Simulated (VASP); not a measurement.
# GaN (Fm-3m) in VASP: notebook

Aim: see how the results for GaN move with the level of theory and the settings. Levels: r2SCAN, PBE. Tasks: single point.

All numbers are computed with VASP 6.6.1; they aren't measurements. Logs are shortened: lines on timing, memory, paths and dates and some standing lists are left out, and cuts for length are marked.

### Step 1. The cell of the first run

Symmetry: Fm-3m, No. 225, cubic system. Conventional cell: a = 4.217 Å, b = 4.217 Å, c = 4.217 Å, α = 90.00°, β = 90.00°, γ = 90.00°. Within 2.8 Å of Ga (site symmetry m-3m) lie 6 N at 2.11 Å. Within 2.8 Å of N (site symmetry m-3m) lie 6 Ga at 2.11 Å.

### Step 2. Single point, r2SCAN

POSCAR reads:

```
GaN
1.0
    0.0000000000      2.1085153689      2.1085153689
    2.1085153689      0.0000000000      2.1085153689
    2.1085153689      2.1085153689      0.0000000000
Ga N
1 1
Direct
    0.5000000000      0.5000000000      0.5000000000
    0.0000000000      0.0000000000      0.0000000000
```

INCAR.step1 reads:

```
ALGO = Normal
EDIFF = 1E-5
ENCUT = 660
GGA = PE
GGA_COMPAT = False
ISMEAR = 0
LASPH = True
LCHARG = False
LREAL = False
LWAVE = True
NBANDS = 16
NELM = 120
PREC = Accurate
SIGMA = 0.01
```

INCAR.step2 reads:

```
ALGO = Normal
EDIFF = 1E-6
ENCUT = 660
GGA_COMPAT = False
ISIF = 2
ISMEAR = 0
ISTART = 1
LASPH = True
LCHARG = False
LMIXTAU = True
LREAL = False
LWAVE = False
METAGGA = R2SCAN
NBANDS = 16
NELM = 120
PREC = Accurate
SIGMA = 0.01
```

KPOINTS reads:

```
k-points
0
Gamma
  6 6 6
```

Potentials or basis: VASP PAW PBE potentials, release 64 (Ga_d, N).

Started as:

```
> cat potpaw_PBE.64/Ga_d/POTCAR potpaw_PBE.64/N/POTCAR > POTCAR
> cp INCAR.step1 INCAR
> mpirun -np 1 vasp_std > vasp.out
> cp INCAR.step2 INCAR
> mpirun -np 1 vasp_std > vasp.out
```

OUTCAR:

```text
EDIFF = 1E-6
   ENCUT = 660
   ISIF = 2
   ISMEAR = 0
   ISTART = 1
   LASPH = True
   LREAL = False
   METAGGA = R2SCAN
   NELM = 120
   PREC = Accurate

 ion  position               nearest neighbor table
   1  0.500  0.500  0.500-   2 2.11   2 2.11   2 2.11   2 2.11   2 2.11   2 2.11
   2  0.000  0.000  0.000-   1 2.11   1 2.11   1 2.11   1 2.11   1 2.11   1 2.11

  LATTYP: Found a face centered cubic cell.
 ALAT       =     4.2170307378

  Lattice vectors:

 A1 = (   0.0000000000,   2.1085153689,   2.1085153689)
 A2 = (   2.1085153689,   0.0000000000,   2.1085153689)
 A3 = (   2.1085153689,   2.1085153689,   0.0000000000)

Analysis of symmetry for initial positions (statically):
=====================================================================
 Subroutine PRICEL returns:
 Original cell was already a primitive cell.

 Routine SETGRP: Setting up the symmetry group for a
 face centered cubic supercell.

 Subroutine GETGRP returns: Found 48 space group operations
 (whereof 48 operations were pure point group operations)
 out of a pool of 48 trial point group operations.

The static configuration has the point symmetry O_h .

Analysis of symmetry for dynamics (positions and initial velocities):
=====================================================================
 Subroutine PRICEL returns:
 Original cell was already a primitive cell.

 Routine SETGRP: Setting up the symmetry group for a
 face centered cubic supercell.

 Subroutine GETGRP returns: Found 48 space group operations
 (whereof 48 operations were pure point group operations)
 out of a pool of 48 trial point group operations.

The dynamic configuration has the point symmetry O_h .

 Subroutine INISYM returns: Found 48 space group operations
 (whereof 48 operations are pure point group operations),
 and found     1 'primitive' translations

----------------------------------------------------------------------------------------

                                     Primitive cell

  volume of cell :      18.7482

  direct lattice vectors                    reciprocal lattice vectors
     0.000000000  2.108515369  2.108515369    -0.237133676  0.237133676  0.237133676
     2.108515369  0.000000000  2.108515369     0.237133676 -0.237133676  0.237133676
     2.108515369  2.108515369  0.000000000     0.237133676  0.237133676 -0.237133676

  length of vectors
[... 71 lines left out ...]
   ENCUT  =  660.0 eV  48.51 Ry    6.96 a.u.   6.25  6.25  6.25*2*pi/ulx,y,z
   NELM   =    120;   NELMIN=  2; NELMDL=  0     # of ELM steps
   EDIFF  = 0.1E-05   stopping-criterion for ELM
   LREAL  =      F    real-space projection
   EDIFFG = 0.1E-04   stopping-criterion for IOM
   NSW    =      0    number of steps for IOM
   IBRION =     -1    ionic relax: 0-MD 1-quasi-New 2-CG
   NFREE  =      0    steps in history (QN), initial steepest desc. (CG)
   ISIF   =      2    stress and relaxation
   ISYM   =      2    0-nonsym 1-usesym 2-fastsym
   POTIM  = 0.5000    time-step for ionic-motion
   TEBEG  =    0.0;   TEEND  =   0.0 temperature during run
   PSTRESS=    0.0 pullay stress
   NELECT =      18.0000    total number of electrons
   NUPDOWN=      -1.0000    fix difference up-down
   EMIN   =  10.00;   EMAX   =-10.00  energy-range for DOS
   EFERMI =   0.00;   METHOD = LEGACY
   ISMEAR =     0;   SIGMA  =   0.01  broadening in eV -4-tet -1-fermi 0-gaus
   EFERMI_NEDOS =   21; number of points for ismear=-14 and -15
   IALGO  =     38    algorithm
   IMIX   =      4    mixing-type and parameters
     AMIX     =   0.40;   BMIX     =  1.00
     AMIX_MAG =   1.60;   BMIX_MAG =  1.00
  volume/ion in A,a.u.               =       9.37        63.26
  Fermi-wavevector in a.u.,A,eV,Ry     =   1.615024  3.051952 35.488097  2.608302
  Thomas-Fermi vector in A             =   2.709838
   LORBIT       =      0    0 simple, 1 ext, 2 COOP (PROOUT), +10 PAW based schemes
   METAGGA = R2SCAN    functional components
   LHFCALC =     F    Hartree Fock is set to
   AEXX    =    0.0000 exact exchange contribution
   IVDW    =     0    specifies the selected vdW correction
   LEPSILON=     F    determine dielectric tensor
   LRPA    =     F    only Hartree local field effects (RPA)
 non-spin polarized calculation
 Gauss-broadening in eV      SIGMA  =   0.01
  energy-cutoff  :      660.00
  volume of cell :       18.75
 maximum number of plane-waves:       745
 NGX is ok and might be reduce to    28
   NGX = 13   NGY = 13   NGZ = 13

 number of electron      17.9999998 magnetization

 Free energy of the ion-electron system (eV)
  ---------------------------------------------------
  ext. energy  EPLUGINS =         0.00000000
  ---------------------------------------------------
  free energy    TOTEN  =       -20.96682603 eV

  energy without entropy =      -20.96682603  energy(sigma->0) =      -20.96682603

 E-fermi :   7.8899     XC(G=0): -14.2167

 val. band max:        7.7625920747   @ k =  -0.1667   0.1667   0.0000
 cond. band min:       8.8968162243   @ k =   0.5000   0.5000   0.0000
 fundamental gap:      1.1342241496
 Fermi energy:         7.8898678355

 k-point     1 :       0.0000    0.0000    0.0000
  band No.  band energies     occupation
      1     -10.3822      2.00000
      2      -6.6450      2.00000
      3      -6.6450      2.00000
      4      -6.6450      2.00000
      5      -6.5755      2.00000
      6      -6.5755      2.00000
[... 281 lines left out ...]
      3      -6.6020      2.00000
      4      -6.5146      2.00000
      5      -6.3639      2.00000
      6      -3.9913      2.00000
[... 8 lines left out ...]
     15      30.7169      0.00000
     16      36.6456      0.00000

------------------------ aborting loop because EDIFF is reached ----------------------------------------

  FORCE on cell =-STRESS in cart. coord.  units (eV):
  Direction    XX          YY          ZZ          XY          YZ          ZX
  --------------------------------------------------------------------------------------
  -------------------------------------------------------------------------------------
  Total        0.1293046      0.1293046      0.1293046      0.0000000      0.0000000      0.0000000
  in kB       11.0500462     11.0500462     11.0500462      0.0000000      0.0000000      0.0000000
  external PRESSURE =      11.0500462 kB  Pullay stress =       0.0000000 kB

 VOLUME and BASIS-vectors are now :
 -----------------------------------------------------------------------------
  energy-cutoff  :      660.00
  volume of cell :       18.75
      direct lattice vectors                 reciprocal lattice vectors
     0.000000000  2.108515369  2.108515369    -0.237133676  0.237133676  0.237133676
     2.108515369  0.000000000  2.108515369     0.237133676 -0.237133676  0.237133676
     2.108515369  2.108515369  0.000000000     0.237133676  0.237133676 -0.237133676

 POSITION                                       TOTAL-FORCE (eV/Angst)
 -----------------------------------------------------------------------------------
      2.10852      2.10852      2.10852        -0.000000      0.000000     -0.000000
      0.00000      0.00000      0.00000         0.000000     -0.000000      0.000000
 -----------------------------------------------------------------------------------
    total drift:                                0.000000      0.000000      0.000000

  FREE ENERGIE OF THE ION-ELECTRON SYSTEM (eV)
  ---------------------------------------------------
  free  energy   TOTEN  =       -20.9668260280 eV

  energy  without entropy=      -20.9668260280  energy(sigma->0) =      -20.96682603
```

OUTCAR.step1:

```text
EDIFF = 1E-5
   ENCUT = 660
   GGA = PE
   ISMEAR = 0
   LASPH = True
[... 514 lines left out ...]
 -----------------------------------------------------------------------------------
      2.10852      2.10852      2.10852         0.000000     -0.000000     -0.000000
      0.00000      0.00000      0.00000         0.000000      0.000000      0.000000
 -----------------------------------------------------------------------------------
    total drift:                                0.000000      0.000000      0.000000

  FREE ENERGIE OF THE ION-ELECTRON SYSTEM (eV)
  ---------------------------------------------------
  free  energy   TOTEN  =       -11.1764706661 eV

  energy  without entropy=      -11.1764706661  energy(sigma->0) =      -11.17647067
```

OSZICAR.step1:

```text
N       E                     dE             d eps       ncg     rms          rms(c)
DAV:   1     0.951089353560E+02    0.95109E+02   -0.10028E+04   536   0.245E+03
DAV:   2    -0.599197152192E+01   -0.10110E+03   -0.93604E+02   600   0.397E+02
DAV:   3    -0.129411786046E+02   -0.69492E+01   -0.69018E+01   616   0.820E+01
DAV:   4    -0.130196298076E+02   -0.78451E-01   -0.78432E-01   624   0.965E+00
DAV:   5    -0.130204613428E+02   -0.83154E-03   -0.83153E-03   640   0.908E-01    0.737E+00
DAV:   6    -0.111987472344E+02    0.18217E+01   -0.43767E+00   736   0.407E+01    0.235E+00
DAV:   7    -0.111909494281E+02    0.77978E-02   -0.23337E-01   592   0.511E+00    0.155E+00
DAV:   8    -0.111781994447E+02    0.12750E-01   -0.31407E-02   592   0.231E+00    0.491E-01
DAV:   9    -0.111764721976E+02    0.17272E-02   -0.65775E-03   616   0.198E+00    0.108E-01
DAV:  10    -0.111764787677E+02   -0.65701E-05   -0.59543E-04   616   0.328E-01    0.198E-02
DAV:  11    -0.111764706661E+02    0.81016E-05   -0.55236E-05   600   0.904E-02
   1 F= -.11176471E+02 E0= -.11176471E+02  d E =-.579227E-32
```

It took 21 s on 1 thread of Intel Xeon 6975P-C (Granite Rapids), shared host; peak memory 0.16 GiB.

What came out:

```yaml
Free_energy: -20.9668 eV
Pressure: 1.1 GPa
Band_gap_on_the_k_mesh: 1.13 eV, indirect (least direct gap 3.40 eV)
```

Levels at points of the mesh, in eV from the valence-band top:
```tsv
k point	band 5	band 6	band 7	band 8	band 9	band 10	band 11	band 12	band 13	band 14
(0.00, 0.00, 0.00)	-14.34	-14.34	-0.54	-0.54	-0.54	2.86	15.48	15.48	15.48	17.01
(0.50, 0.00, 0.00)	-14.19	-14.19	-8.40	-0.19	-0.19	5.38	9.84	9.84	10.40	17.55
(0.50, 0.50, 0.00)	-14.13	-11.55	-7.29	-3.15	-3.15	1.13	8.49	13.11	15.74	15.74
```

Caveat: the k points lie up to 0.43 Å⁻¹ apart; the PAW data sets were made with another functional, which shifts forces and pressure a little. r2SCAN opens gaps a little over a GGA but as a rule still falls short of measured ones.

### Step 3. Single point, PBE

INCAR reads:

```
PREC = Accurate ; ENCUT = 600
EDIFF = 1E-6 ; ISMEAR = 0
SIGMA = 0.01 ; LREAL = F
LASPH = T ; NELM = 120
ALGO = Normal ; ISIF = 2
LWAVE = F ; LCHARG = F
GGA = PE ; NBANDS = 16
GGA_COMPAT = F
```

KPOINTS reads:

```
regular mesh
0
Gamma
  10 10 10
```

POSCAR is that of step 2.

Potentials or basis: VASP PAW PBE potentials, release 64 (Ga_d, N).

Started as:

```
> cat potpaw_PBE.64/Ga_d/POTCAR potpaw_PBE.64/N/POTCAR > POTCAR
> mpirun -np 1 vasp_std > vasp.out
```

Wall time 5.9 s (1 thread of Intel Xeon 6975P-C (Granite Rapids), shared host); peak memory 0.14 GiB.

It converged, with:

| Quantity | Value |
| --- | --- |
| Free energy | -11.1870 eV |
| Pressure | 8.9 GPa |
| Band gap on the k mesh | 0.66 eV, indirect (least direct gap 2.83 eV) |

Levels at points of the mesh, in eV from the valence-band top:
| k point | band 5 | band 6 | band 7 | band 8 | band 9 | band 10 | band 11 | band 12 | band 13 | band 14 |
| --- | --- | --- | --- | --- | --- | --- | --- | --- | --- | --- |
| (0.00, 0.00, 0.00) | -13.86 | -13.86 | -0.49 | -0.49 | -0.49 | 2.34 | 14.79 | 14.79 | 14.79 | 15.95 |
| (0.50, 0.00, 0.00) | -13.73 | -13.73 | -8.26 | -0.14 | -0.14 | 4.75 | 9.16 | 9.16 | 9.52 | 16.45 |
| (0.50, 0.50, 0.00) | -13.67 | -10.95 | -7.15 | -3.04 | -3.04 | 0.66 | 7.86 | 12.02 | 14.62 | 14.62 |

A k mesh can miss the band edges.
